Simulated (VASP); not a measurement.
Wanted: the native input for a VASP 6.6.1 run.

```
Task                   : relaxation of the atoms
Functional             : PBE
Potentials or basis    : VASP PAW PBE potentials, release 64 (Sc_sv)
Cutoff                 : 520 eV
k mesh                 : 13 × 13 × 1
Occupations            : fermi-dirac, width 0.05 eV
Spin                   : no spin polarisation
Dipole correction      : yes
Further INCAR settings : ALGO = Normal; EDIFF = 1e-06; IBRION = 2; EDIFFG = -0.01; NSW = 32
```

The structure of Sc lies in POSCAR:

```
Sc
1.0
    3.3200156578      0.0000000000      0.0000000000
   -1.6600078289      2.8752179006      0.0000000000
    0.0000000000      0.0000000000     21.1663000000
Sc
3
Direct
    0.0000000000      0.0000000000      0.3818623785
    0.3333333333      0.6666666667      0.4999999217
    0.0000000000      0.0000000000      0.6181376998
```

One way to write it, as run:

INCAR

```
ALGO = Normal ; DIPOL = 0.5 0.5 0.500
EDIFF = 1E-6 ; EDIFFG = -0.01
ENCUT = 520 ; GGA = PE
IBRION = 2 ; IDIPOL = 3
ISIF = 2 ; ISMEAR = -1
LASPH = True ; LCHARG = False
LDIPOL = True ; LREAL = False
LWAVE = False ; NELM = 80
NSW = 32 ; PREC = Accurate
SIGMA = 0.05
```

KPOINTS

```
k-points
0
Gamma
  13 13 1
```

Potentials or basis: VASP PAW PBE potentials, release 64 (Sc_sv).

The run is started by

```bash
$ cat potpaw_PBE.64/Sc_sv/POTCAR > POTCAR
$ mpirun -np 1 vasp_std > vasp.out
```

Results of the run:

The largest force after relaxing is 0.004 eV/Å. The band gap on the k mesh is zero (an odd number of electrons rules out a gap without spin polarisation).

Caveat: the relaxation stopped at its first step, so nothing moved.

Wall time 2.5 min on 1 thread of Intel Xeon 8481C (shared host), peak memory 0.38 GiB.
